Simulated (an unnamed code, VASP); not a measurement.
## Two plane-wave programs on Ga

```
Ga
1.0
     2.98742    0.00000    0.00000
    -1.49371    2.58718    0.00000
     0.00000    0.00000    4.92556
Ga
2
Direct
  0.33333 0.66667 0.25000
  0.66667 0.33333 0.75000
```

Alike in both runs: functional PBE; k mesh 16 × 16 × 9; occupations fermi-dirac, width 0.05 eV; no spin polarisation.

The unnamed code relaxed the structure, and its values are those at the end. VASP's run is a single point on that final structure, the one shown.

|  | VASP | unnamed code |
| --- | --- | --- |
| version | VASP 6.6.1 | unnamed code |
| potentials or method | VASP PAW PBE potentials, release 64 (Ga_d) | PAW with the unnamed code's default frozen-core files, scalar-relativistic |
| plane-wave cutoff (eV) | 520 | 420 |
| valence electrons in the cell | 26 | 26 |

```csv
,VASP,unnamed code,unnamed code less VASP
pressure (GPa),0.1,0.0,-0.08
```

The functional is the same, so the differences come from potentials, cutoffs and numerics.

Run times:

|  | unnamed code | VASP |
| --- | --- | --- |
| wall time | 28 s | not given |
| run on | 1 thread | 1 core |
| processor | Arm Neoverse V1 | Intel Xeon 8259CL |
| launch command | `dft run input.yaml --threads 1 --pin off --max-ram 3072MiB --backend cpu --events-out ev --progress --plain --runs-dir out` | `mpirun -np 1 vasp_std > vasp.out` |

Each run was timed once on a shared host, so it is rough. The unnamed code's time covers its whole relaxation, of 6 steps. The unnamed code was a development build.
